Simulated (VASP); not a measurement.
Write the native input for VASP 6.6.1 that does the following.

* Task: single point
* Functional: PBE
* Dispersion: D3(BJ)
* Potentials or basis: VASP PAW PBE potentials, release 64 (Zr_sv, B, As)
* Cutoff: 520 eV
* k mesh: 6 × 6 × 2
* Occupations: gaussian, width 0.1 eV
* Spin: collinear spin
* Starting moments: [1.0, 1.0, 0.0, 0.0, 0.0, 0.0] μB
* Dipole correction: no
* Further INCAR settings: ALGO = Normal; EDIFF = 1e-07; NBANDS = 34

The structure of Zr2BAs3 lies in POSCAR:

```
Zr2BAs3
1.0
    3.3994721700      0.0000000000      0.0000000000
   -1.6997360850      2.9440292587      0.0000000000
    0.0000000000      0.0000000000     11.0024583637
Zr B As
2 1 3
Direct
    0.3333333333      0.6666666667      0.1487311267
    0.3333333333      0.6666666667      0.8100502368
    0.0000000000      0.0000000000      0.3023622048
    0.0000000000      0.0000000000      0.9746692670
    0.3333333333      0.6666666667      0.3890735634
    0.6666666667      0.3333333333      0.6354234413
```

These files were run (other wordings do the same):

INCAR

```
PREC = Accurate
ENCUT = 520
EDIFF = 1E-7
ISMEAR = 0
SIGMA = 0.1
LREAL = F
LASPH = T
NELM = 150
ALGO = Normal
ISIF = 2
LWAVE = F
LCHARG = F
ISPIN = 2
MAGMOM = 1 1 0 0 0 0
LORBIT = 11
LMAXMIX = 4
GGA = PE
IVDW = 12
NBANDS = 34
```

KPOINTS

```
regular mesh
0
Gamma
  6 6 2
```

Potentials or basis: VASP PAW PBE potentials, release 64 (Zr_sv, B, As).

Run with:

```sh
$ cat potpaw_PBE.64/Zr_sv/POTCAR potpaw_PBE.64/B/POTCAR potpaw_PBE.64/As/POTCAR > POTCAR
$ mpirun -np 1 vasp_std > vasp.out
```

Results of the run:

```yaml
Pressure: 0.3 GPa
Largest_force: 0.080 eV/Å
Net_moment: 0.76 μB per cell
Site_moments: Zr +0.32, +0.04; B +0.01; As -0.00, +0.02, +0.01 μB
Valence_electrons_inside_the_program's_atomic_spheres: Zr 9.83, 9.89; B 1.73; As 2.93, 2.78, 2.70
Dispersion_energy_per_atom: -0.453 eV
```

Caveat: a moment this small can come from the mesh or the smearing.

It took 3 min on 1 thread of Intel(R) Xeon(R) Platinum 8259CL CPU @ 2.50GHz (Skylake/Cascade Lake), with other jobs on the host, peak memory 0.33 GiB.
